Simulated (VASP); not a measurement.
Write the native input for VASP 6.6.1 that does the following.

- Task: single point
- Functional: PBE
- Potentials or basis: VASP PAW PBE potentials, release 64 (Si, N)
- Cutoff: 600 eV
- k mesh: 3 × 3 × 5
- Occupations: gaussian, width 0.2 eV
- Spin: no spin polarisation
- Dipole correction: no
- Further INCAR settings: ALGO = Normal; EDIFF = 1e-06; NBANDS = 32

The structure of Si4N lies in POSCAR:

```
Si4N
1.0
    5.1938938404      0.0000000000      0.0000000000
    0.0000000000      7.5748958199      0.0000000000
    0.0000000000      0.0000000000      4.1691528589
Si N
8 2
Direct
    0.7480286652      0.3443250563     -0.0065220500
    0.2519713348      0.6556749437     -0.0065220500
    0.2519713348      0.3443250563     -0.0065220500
    0.7480286652      0.6556749437     -0.0065220500
    0.7469755375      0.1706985187      0.4934824476
    0.2530244625      0.8293014813      0.4934824476
    0.2530244625      0.1706985187      0.4934824476
    0.7469755375      0.8293014813      0.4934824476
    0.8865922857      0.0000000000     -0.0066117850
    0.1134077143      0.0000000000     -0.0066117850
```

The cell was generated, and may not be a known phase.

These files were run (other wordings do the same):

INCAR

```
SYSTEM = Si4N
PREC     = Accurate       ! precision mode
ENCUT    = 600            ! plane-wave cutoff, eV
EDIFF    = 1E-6           ! SCF threshold, eV
ISMEAR   = 0              ! smearing method
SIGMA    = 0.2            ! smearing width, eV
LREAL    = .False.        ! projectors in reciprocal space
LASPH    = .True.         ! aspherical terms in the spheres
NELM     = 120            ! most SCF steps
ALGO     = Normal         ! electronic algorithm
ISIF     = 2              ! what is computed and relaxed
LWAVE    = .False.        ! write WAVECAR
LCHARG   = .False.        ! write CHGCAR
GGA      = PE             ! functional
NBANDS   = 32             ! bands
GGA_COMPAT= .False.
```

KPOINTS

```
regular mesh
0
Gamma
  3 3 5
  0 0 0
```

Potentials or basis: VASP PAW PBE potentials, release 64 (Si, N).

The run is started by

```sh
$ cat potpaw_PBE.64/Si/POTCAR potpaw_PBE.64/N/POTCAR > POTCAR
$ mpirun -np 1 vasp_std > vasp.out
```

It gave:

The pressure is 0.2 GPa, the largest force is 0.582 eV/Å and the band gap on the k mesh is zero (bands 21 and 22 overlap by 1.32 eV).

Caveat: the k points lie up to 0.40 Å⁻¹ apart, too coarse for converged energies and pressures of a metal; the standard files for N, O and F lose accuracy on very short bonds.

Wall time 79 s on 1 thread of Intel Xeon 8481C, with other jobs on the host, peak memory 0.31 GiB.
